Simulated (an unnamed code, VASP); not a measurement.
# One calculation of CdTeH2, two programs

```xyz
4
Lattice="4.6795 0.0000 0.0000 -2.3398 4.0526 0.0000 0.0000 0.0000 18.5299" Properties=species:S:1:pos:R:3 pbc="T T T"
Cd    0.0000    2.7017    4.5299
Te    2.3398    1.3509    4.0000
H    -0.2815    0.1625    7.1299
H     0.2815   -0.1625    7.1299
```

Alike in both runs: task single point; functional PBE; dispersion D3(BJ); k mesh 6 × 6 × 1; occupations gaussian, width 0.05 eV; no spin polarisation.

|  | VASP | unnamed code |
| --- | --- | --- |
| version | VASP 6.6.1 | unnamed code |
| potentials or method | VASP PAW PBE potentials, release 64 (Cd, Te, H), cutoff 400 eV | scalar-relativistic, plane waves, PAW |
| valence electrons in the cell | 20 | 38 |

|  | VASP | unnamed code | unnamed code less VASP |
| --- | --- | --- | --- |
| gap on the k mesh at the Fermi level (eV) | 1.30 | 1.31 | +0.009 |
| least direct gap on the mesh (eV) | 1.30 | 1.31 | +0.009 |
| rms of the force components (eV/Å) | 1.992 | 1.982 | -0.0099 |

Atom by atom the forces differ by 0.010 eV/Å (rms over components). VASP's potentials hold 20 valence electrons a cell and the unnamed code's 38, so a difference there can come from the potentials and not from the codes.

Neither program's run includes spin-orbit coupling.

Time and hardware:

- unnamed code: 12 s of wall time on 1 thread of an Intel Xeon Platinum 8259CL (Skylake/Cascade Lake), started by `dft run input.yaml --threads 1 --pin off --max-ram 3072MiB --backend cpu --events-out ev --progress --plain --runs-dir out`.

Each run was timed once on a host shared with other jobs, which can slow it. A run may also have computed things that aren't shown. The unnamed code was a development build. These times show the scale of the cost.
